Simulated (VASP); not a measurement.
# W2O3F3 (Pmm2) in VASP: single point with PBE

Aim: the single point of W2O3F3 with PBE.

Everything below comes from runs of VASP 6.6.1. Logs are shortened: lines on timing, memory, paths and dates and some standing lists are left out, and cuts for length are marked.

## 1. The cell of the first run

It takes space group Pmm2 (No. 25, orthorhombic). Conventional cell: a = 3.898 Å, b = 5.552 Å, c = 5.592 Å, α = 90.00°, β = 90.00°, γ = 90.00°. W (site symmetry mm2) has 2 O at 1.85 Å and 4 F at 1.95 to 2.07 Å within 2.5 Å. Within 2.5 Å of W (site symmetry mm2) lie 4 O at 1.86 to 1.95 Å and 2 F at 2.11 Å. F (site symmetry m) has 2 W at 2.07 to 2.11 Å and 4 F at 2.74 to 2.81 Å and 4 O at 2.78 to 2.81 Å within 2.9 Å. F (site symmetry mm2) has 2 W at 1.95 Å within 2.6 Å. Within 2.5 Å of O (site symmetry m) lie 2 W at 1.85 to 1.86 Å. O (site symmetry mm2) has 2 W at 1.95 Å within 2.6 Å.

## 2. Single point, PBE

INCAR reads:

```
PREC = Accurate
ENCUT = 1350
EDIFF = 1E-6
ISMEAR = 0
SIGMA = 0.1
LREAL = False
LASPH = True
NELM = 120
ALGO = Normal
ISIF = 2
LWAVE = False
LCHARG = False
GGA = PE
NBANDS = 44
GGA_COMPAT = False
```

KPOINTS reads:

```
Automatic mesh
0
Gamma
  6 4 4
```

POSCAR reads:

```
W2O3F3
1.0
   -3.8979870291      0.0000000000      0.0000000000
    0.0000000000      3.9542062064      3.9542062064
    0.0000000000      3.9262022002     -3.9262022002
W F O
2 3 3
Direct
    0.0000000000     -0.0283947044      0.0000000000
    0.0000000000      0.5296222665      0.5000000000
    0.0000000000      0.2484219992      0.7533172582
    0.0000000000      0.2484219992      0.2466827418
    0.5000000000     -0.0071463818      0.0000000000
    0.0000000000      0.7516887240      0.2496333494
    0.0000000000      0.7516887240      0.7503666506
    0.5000000000      0.5056973732      0.5000000000
```

Potentials or basis: VASP PAW PBE potentials, release 64 (W_sv, F_h, O_h).

On the command line:

```bash
$ cat potpaw_PBE.64/W_sv/POTCAR potpaw_PBE.64/F_h/POTCAR potpaw_PBE.64/O_h/POTCAR > POTCAR
$ mpirun -np 1 vasp_std > vasp.out
```

OUTCAR:

```text
PREC = Accurate
   ENCUT = 1350
   EDIFF = 1E-6
   ISMEAR = 0
   LREAL = False
   LASPH = True
   NELM = 120
   ISIF = 2
   GGA = PE

 ion  position               nearest neighbor table
   1  0.000  0.972  0.000-   6 1.85   7 1.85   5 1.95   5 1.95   3 2.07   4 2.07
   2  0.000  0.530  0.500-   6 1.86   7 1.86   8 1.95   8 1.95   3 2.11   4 2.11
   3  0.000  0.248  0.753-   1 2.07   2 2.11
   4  0.000  0.248  0.247-   1 2.07   2 2.11
   5  0.500  0.993  0.000-   1 1.95   1 1.95
   6  0.000  0.752  0.250-   1 1.85   2 1.86
   7  0.000  0.752  0.750-   1 1.85   2 1.86
   8  0.500  0.506  0.500-   2 1.95   2 1.95

  LATTYP: Found a simple orthorhombic cell.
 ALAT       =     3.8979870291
 B/A-ratio  =     1.4244501992
 C/A-ratio  =     1.4346102241

  Lattice vectors:

 A1 = (   3.8979870291,   0.0000000000,   0.0000000000)
 A2 = (   0.0000000000,   3.9262022002,  -3.9262022002)
 A3 = (   0.0000000000,   3.9542062064,   3.9542062064)

Analysis of symmetry for initial positions (statically):
=====================================================================
 Subroutine PRICEL returns:
 Original cell was already a primitive cell.

 Routine SETGRP: Setting up the symmetry group for a
 simple orthorhombic supercell.

 Subroutine GETGRP returns: Found  4 space group operations
 (whereof  4 operations were pure point group operations)
 out of a pool of  8 trial point group operations.

The static configuration has the point symmetry C_2v.

Analysis of symmetry for dynamics (positions and initial velocities):
=====================================================================
 Subroutine PRICEL returns:
 Original cell was already a primitive cell.

 Routine SETGRP: Setting up the symmetry group for a
 simple orthorhombic supercell.

 Subroutine GETGRP returns: Found  4 space group operations
 (whereof  4 operations were pure point group operations)
 out of a pool of  8 trial point group operations.

The dynamic configuration has the point symmetry C_2v.

 Subroutine INISYM returns: Found  4 space group operations
 (whereof  4 operations are pure point group operations),
 and found     1 'primitive' translations

----------------------------------------------------------------------------------------

                                     Primitive cell

  volume of cell :     121.0326

  direct lattice vectors                    reciprocal lattice vectors
    -3.897987029  0.000000000  0.000000000    -0.256542670  0.000000000  0.000000000
     0.000000000  3.954206206  3.954206206     0.000000000  0.126447629  0.126447629
     0.000000000  3.926202200 -3.926202200     0.000000000  0.127349529 -0.127349529

  length of vectors
     3.897987029  5.592092046  5.552488400     0.256542670  0.178823952  0.180099431

  position of ions in fractional coordinates (direct lattice)
     0.000000000  0.971605296  0.000000000
     0.000000000  0.529622266  0.500000000
     0.000000000  0.248421999  0.753317258
     0.000000000  0.248421999  0.246682742
     0.500000000  0.992853618  0.000000000
     0.000000000  0.751688724  0.249633349
     0.000000000  0.751688724  0.750366651
     0.500000000  0.505697373  0.500000000

  ion indices of the primitive-cell ions
   primitive index   ion index
                 1           1
                 2           2
                 3           3
                 4           4
                 5           5
                 6           6
                 7           7
                 8           8

----------------------------------------------------------------------------------------

 KPOINTS: Automatic mesh

Automatic generation of k-mesh.
 Grid dimensions read from file:
 generate k-points for:    6    4    4

 Generating k-lattice:

  Cartesian coordinates                     Fractional coordinates (reciprocal lattice)
    -0.042757112  0.000000000  0.000000000     0.166666667  0.000000000  0.000000000
     0.000000000  0.031611907  0.031611907     0.000000000  0.250000000  0.000000000
     0.000000000  0.031837382 -0.031837382     0.000000000  0.000000000  0.250000000

  Length of vectors
     0.042757112  0.044705988  0.045024858

  Shift w.r.t. Gamma in fractional coordinates (k-lattice)
     0.000000000  0.000000000  0.000000000

 Subroutine IBZKPT returns following result:
 ===========================================

 Found     36 irreducible k-points:

 Following reciprocal coordinates:
            Coordinates               Weight
  0.000000  0.000000  0.000000      1.000000
  0.166667  0.000000  0.000000      2.000000
  0.333333  0.000000  0.000000      2.000000
  0.500000  0.000000  0.000000      1.000000
  0.000000  0.250000  0.000000      2.000000
  0.166667  0.250000  0.000000      4.000000
[... 16 lines left out ...]
  0.333333  0.500000  0.250000      4.000000
  0.500000  0.500000  0.250000      2.000000
 [... further k-points ...]
   k-points           NKPTS =     36   k-points in BZ     NKDIM =     36   number of bands    NBANDS=     44
   number of dos      NEDOS =    301   number of ions     NIONS =      8
   total plane-waves  NPLWV = 235200
   dimension x,y,z NGX =    48 NGY =   70 NGZ =   70
   dimension x,y,z NGXF=    96 NGYF=  140 NGZF=  140
   ions per type =               2   3   3
   NGX,Y,Z   is equivalent  to a cutoff of  20.47, 20.81, 20.96 a.u.
   NGXF,Y,Z  is equivalent  to a cutoff of  40.94, 41.62, 41.92 a.u.
 SYSTEM =  unknown system
   PREC   = accura    normal or accurate (medium, high low for compatibility)
   ISTART =      0    job   : 0-new  1-cont  2-samecut
   ICHARG =      2    charge: 1-file 2-atom 10-const
   ISPIN  =      1    spin polarized calculation?
   LNONCOLLINEAR =      F non collinear calculations
   LSORBIT =      F    spin-orbit coupling
   LASPH  =      T    aspherical Exc in radial PAW
   ENCUT  = 1350.0 eV  99.22 Ry    9.96 a.u.  11.68 16.75 16.63*2*pi/ulx,y,z
   NELM   =    120;   NELMIN=  2; NELMDL= -5     # of ELM steps
   EDIFF  = 0.1E-05   stopping-criterion for ELM
   LREAL  =      F    real-space projection
   EDIFFG = 0.1E-04   stopping-criterion for IOM
   NSW    =      0    number of steps for IOM
   IBRION =     -1    ionic relax: 0-MD 1-quasi-New 2-CG
   NFREE  =      0    steps in history (QN), initial steepest desc. (CG)
   ISIF   =      2    stress and relaxation
   ISYM   =      2    0-nonsym 1-usesym 2-fastsym
   POTIM  = 0.5000    time-step for ionic-motion
   TEBEG  =    0.0;   TEEND  =   0.0 temperature during run
   PSTRESS=    0.0 pullay stress
   NELECT =      67.0000    total number of electrons
   NUPDOWN=      -1.0000    fix difference up-down
   EMIN   =  10.00;   EMAX   =-10.00  energy-range for DOS
   EFERMI =   0.00;   METHOD = LEGACY
   ISMEAR =     0;   SIGMA  =   0.10  broadening in eV -4-tet -1-fermi 0-gaus
   EFERMI_NEDOS =   21; number of points for ismear=-14 and -15
   IALGO  =     38    algorithm
   IMIX   =      4    mixing-type and parameters
     AMIX     =   0.40;   BMIX     =  1.00
     AMIX_MAG =   1.60;   BMIX_MAG =  1.00
  volume/ion in A,a.u.               =      15.13       102.10
  Fermi-wavevector in a.u.,A,eV,Ry     =   1.344205  2.540180 24.584207  1.806888
  Thomas-Fermi vector in A             =   2.472218
   LORBIT       =      0    0 simple, 1 ext, 2 COOP (PROOUT), +10 PAW based schemes
   GGA     = PE    functional components
   LHFCALC =     F    Hartree Fock is set to
   AEXX    =    0.0000 exact exchange contribution
   IVDW    =     0    specifies the selected vdW correction
   LEPSILON=     F    determine dielectric tensor
   LRPA    =     F    only Hartree local field effects (RPA)
 non-spin polarized calculation
 Gauss-broadening in eV      SIGMA  =   0.10
  energy-cutoff  :     1350.00
  volume of cell :      121.03
 maximum number of plane-waves:     13691
 NGX is ok and might be reduce to    48

 number of electron      66.9999998 magnetization

 Free energy of the ion-electron system (eV)
  ---------------------------------------------------
  ext. energy  EPLUGINS =         0.00000000
  ---------------------------------------------------
  free energy    TOTEN  =       -63.82436869 eV

  energy without entropy =      -63.80899179  energy(sigma->0) =      -63.81668024

 E-fermi :   3.9668     XC(G=0):  -9.1406

 val. band max:        3.9578057159   @ k =   0.1667   0.2500   0.2500
 cond. band min:       3.9689025921   @ k =   0.3333   0.2500   0.2500
 fundamental gap:      0.0110968762
 Fermi energy:         3.9667685923

 k-point     1 :       0.0000    0.0000    0.0000
  band No.  band energies     occupation
      1     -72.2314      2.00000
      2     -72.1137      2.00000
      3     -36.6337      2.00000
      4     -36.5637      2.00000
      5     -36.5408      2.00000
      6     -36.4318      2.00000
[... 36 lines left out ...]
     43      11.2687      0.00000
     44      11.7703      0.00000

 k-point     2 :       0.1667    0.0000    0.0000
  band No.  band energies     occupation
      1     -72.2312      2.00000
      2     -72.1136      2.00000
      3     -36.6703      2.00000
      4     -36.5629      2.00000
      5     -36.5399      2.00000
      6     -36.4311      2.00000
[... 36 lines left out ...]
     43      11.0427      0.00000
     44      11.7481      0.00000

 k-point     3 :       0.3333    0.0000    0.0000
  band No.  band energies     occupation
      1     -72.2309      2.00000
      2     -72.1134      2.00000
      3     -36.7420      2.00000
      4     -36.5613      2.00000
      5     -36.5382      2.00000
      6     -36.4298      2.00000
[... 36 lines left out ...]
     43      10.9022      0.00000
     44      11.7465      0.00000

 k-point     4 :       0.5000    0.0000    0.0000
  band No.  band energies     occupation
      1     -72.2307      2.00000
      2     -72.1134      2.00000
      3     -36.7771      2.00000
      4     -36.5605      2.00000
      5     -36.5373      2.00000
      6     -36.4291      2.00000
[... 882 lines left out ...]
     43       9.7121      0.00000
     44      10.1154      0.00000

 k-point    23 :       0.3333    0.5000    0.2500
  band No.  band energies     occupation
      1     -72.2309      2.00000
      2     -72.1134      2.00000
      3     -36.7420      2.00000
      4     -36.5561      2.00000
      5     -36.5348      2.00000
      6     -36.4335      2.00000
[... 36 lines left out ...]
     43      10.2876      0.00000
     44      11.3388      0.00000

 k-point    24 :       0.5000    0.5000    0.2500
  band No.  band energies     occupation
      1     -72.2307      2.00000
      2     -72.1133      2.00000
      3     -36.7771      2.00000
      4     -36.5553      2.00000
      5     -36.5340      2.00000
      6     -36.4328      2.00000
[... 36 lines left out ...]
     43      10.9089      0.00000
     44      11.2380      0.00000

 [... further k-points ...]

------------------------ aborting loop because EDIFF is reached ----------------------------------------

  FORCE on cell =-STRESS in cart. coord.  units (eV):
  Direction    XX          YY          ZZ          XY          YZ          ZX
  --------------------------------------------------------------------------------------
  -------------------------------------------------------------------------------------
  Total        1.1412452      1.0862361      1.0862361      0.0000000     -0.0716602     -0.0000000
  in kB       15.1073120     14.3791245     14.3791245      0.0000000     -0.9486063     -0.0000000
  external PRESSURE =      14.6218537 kB  Pullay stress =       0.0000000 kB

 VOLUME and BASIS-vectors are now :
 -----------------------------------------------------------------------------
  energy-cutoff  :     1350.00
  volume of cell :      121.03
      direct lattice vectors                 reciprocal lattice vectors
    -3.897987029  0.000000000  0.000000000    -0.256542670  0.000000000  0.000000000
     0.000000000  3.954206206  3.954206206     0.000000000  0.126447629  0.126447629
     0.000000000  3.926202200 -3.926202200     0.000000000  0.127349529 -0.127349529

 POSITION                                       TOTAL-FORCE (eV/Angst)
 -----------------------------------------------------------------------------------
      0.00000      3.84193      3.84193         0.000000      0.060669      0.060669
      0.00000      4.05734      0.13113         0.000000     -0.079964     -0.079964
      0.00000      3.93999     -1.97536         0.000000      0.001596      0.033347
      0.00000      1.95084      0.01379         0.000000      0.033347      0.001596
     -1.94899      3.92595      3.92595         0.000000      0.022636      0.022636
      0.00000      3.95244      1.99222         0.000000     -0.000509     -0.022182
      0.00000      5.91842      0.02624         0.000000     -0.022182     -0.000509
     -1.94899      3.96273      0.03653         0.000000     -0.015592     -0.015592
 -----------------------------------------------------------------------------------
    total drift:                               -0.000000     -0.000098     -0.000098

  FREE ENERGIE OF THE ION-ELECTRON SYSTEM (eV)
  ---------------------------------------------------
  free  energy   TOTEN  =       -63.8243686854 eV

  energy  without entropy=      -63.8089917859  energy(sigma->0) =      -63.81668024
```

It took 7.2 min on 1 thread of AMD EPYC 9R45 (Zen 5), shared host; peak memory 0.9 GiB.

What came out:

| Item | Value |
| --- | --- |
| Free energy | -63.8244 eV |
| Pressure | 1.5 GPa |
| Largest force | 0.113 eV/Å |
| Band gap on the k mesh | zero (an odd number of electrons rules out a gap without spin polarisation) |

Forces in eV/Å, atoms in the order of the input:
```
W    0.000  0.061  0.061
W    0.000 -0.080 -0.080
F    0.000  0.002  0.033
F    0.000  0.033  0.002
F    0.000  0.023  0.023
O    0.000 -0.001 -0.022
O    0.000 -0.022 -0.001
O    0.000 -0.016 -0.016
```

Stress tensor (GPa, compression positive):
```
 1.51  0.00  0.00
 0.00  1.44 -0.09
 0.00 -0.09  1.44
```

Caveat: spin-orbit coupling is left out, which moves the levels of the heavy elements; an odd number of electrons without spin polarisation forces a metal; a magnetic or distorted state may lie lower.
